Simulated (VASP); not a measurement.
Crystal: Ge.

```
Ge
1.0
     0.00000    3.64293    5.87511
     1.75824    0.00000    5.87511
     1.75824    3.64293    0.00000
Ge
4
Direct
  0.81733 0.81733 0.18267
  0.06733 0.06733 0.43267
  0.18267 0.18267 0.81733
  0.43267 0.43267 0.06733
```

The cell was generated, and may not be a known phase.

```yaml
Program: VASP 6.6.1
Task: relaxation of cell and atoms
Functional: PBE
Potentials_or_basis: VASP PAW PBE potentials, release 64 (Ge_d)
Cutoff: 600 eV
k_mesh: 6 × 6 × 6
Occupations: gaussian, width 0.1 eV
Spin: no spin polarisation
```

At the start: pressure 15.2 GPa; volume 18.82 Å³/atom.

Q: How do energy, volume and symmetry change on relaxing?

A: Over 11 steps the energy falls by 169.7 meV/atom and the volume is 22.19 Å³/atom (+17.9 %); space group Fddd (No. 70, to 0.1 Å) before and after.

The path:
```csv
step,energy change (eV),largest force (eV/Å),pressure (GPa),volume (Å³)
1,0.0000,0.4665,15.20,75.26
2,-0.4884,0.5872,-4.12,96.27
3,-0.6243,0.4202,0.25,88.21
4,-0.6242,0.4304,0.08,88.48
5,-0.6598,0.1765,-0.23,89.24
6,-0.6700,0.1313,-0.64,90.19
7,-0.6710,0.0673,-0.68,89.99
8,-0.6781,0.0577,0.11,88.77
9,-0.6781,0.0574,0.14,88.69
10,-0.6782,0.0562,0.13,88.55
11,-0.6789,0.0094,0.04,88.74
```

Final structure:
```yaml
crystal:
  lattice:
    - [0.00000, 3.79950, 5.96778]
    - [1.95690, 0.00000, 5.96778]
    - [1.95690, 3.79950, 0.00000]
  atoms:
    - { symbol: Ge, position: [0.81577, 0.81577, 0.18423] }
    - { symbol: Ge, position: [0.06577, 0.06577, 0.43423] }
    - { symbol: Ge, position: [0.18423, 0.18423, 0.81577] }
    - { symbol: Ge, position: [0.43423, 0.43423, 0.06577] }
```

Caveat: the volume moved by over 15 % at a fixed basis, so the end points are rough.

The PBE cell relaxation behind this (4 atoms in its input) needed 21 min (wall time) on one MPI rank of Intel Xeon Platinum 8375C (Ice Lake). Command: `mpirun -np 1 vasp_std > vasp.out`. The host was shared with other jobs.
